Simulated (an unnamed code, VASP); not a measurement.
SiGe in VASP and in the unnamed code

File POSCAR:

```
SiGe
1.0
    0.0000000000      2.6251204848      2.8751692648
    2.6251204848      0.0000000000      2.8751692648
    2.6251204848      2.6251204848      0.0000000000
Ge Si
1 1
Direct
    0.0000000000      0.0000000000      0.0000000000
    0.2500000000      0.2500000000      0.2500000000
```

File INCAR.step1:

```
SYSTEM = SiGe
  PREC = Accurate
  ENCUT = 520
  EDIFF = 1E-5
  ISMEAR = -1
  SIGMA = 0.02
  LREAL = .False.
  LASPH = .True.
  NELM = 100
  ALGO = Normal
  ISIF = 2
  LWAVE = .True.
  LCHARG = .False.
  NBANDS = 16
  GGA = PE
```

The input INCAR.step2:

```
SYSTEM = SiGe
  PREC = Accurate
  ENCUT = 520
  EDIFF = 1E-6
  ISMEAR = -1
  SIGMA = 0.02
  LREAL = .False.
  LASPH = .True.
  NELM = 100
  ALGO = Normal
  ISIF = 2
  LWAVE = .False.
  LCHARG = .False.
  GGA = PE
  LHFCALC = .True.
  HFSCREEN = 0.2079
  PRECFOCK = Normal
  NBANDS = 16
  ISTART = 1
```

File KPOINTS:

```
Automatic mesh
0
Gamma
  6 6 6
  0 0 0
```

Input for the unnamed code:

```yaml
crystal:
  lattice:
    - [0.0, 2.6251204848, 2.8751692648]
    - [2.6251204848, 0.0, 2.8751692648]
    - [2.6251204848, 2.6251204848, 0.0]
  atoms:
    - { symbol: Ge, position: [0.0, 0.0, 0.0] }
    - { symbol: Si, position: [0.25, 0.25, 0.25] }
kpoints:
  mp_grid: { grid: [6, 6, 6] }
  band_path:
    path:
      - [0.0, 0.0, 0.0]
      - [-0.5, -0.5, 0.0]
      - [-0.375, -0.375, 0.25]
      - [-0.375, 0.0, 0.375]
      - [0.0, 0.0, 0.5]
      - [-0.5, -0.25, 0.25]
      - [-0.4, -0.4, 0.0]
    npoints: 1
hamiltonian:
  xc: hse06
scf:
  occupations: { method: fermi_dirac, width: 0.02 }
  n_extra_bands: 4
output:
  forces: true
  stress: true
  eigenvalues: true
```

Change from the starting cell: epitaxial_xy strain -5.3%.

Alike in both runs: task single point; functional HSE06; k mesh 6 × 6 × 6; occupations fermi-dirac, width 0.02 eV; no spin polarisation.

```csv
,VASP,unnamed code
version,VASP 6.6.1,unnamed code
potentials or method,"VASP PAW PBE potentials, release 64 (Ge_d, Si)","plane waves, PAW"
plane-wave cutoff (eV),520,420
valence electrons in the cell,18,18
```

```csv
,VASP,unnamed code,unnamed code less VASP
pressure (GPa),7.3,7.5,+0.19
"traceless stress, the component that is largest in VASP (GPa)",-7.02,-6.98,+0.042
```

The unnamed code's warnings: stress exchange threshold loose, stress scf threshold loose.
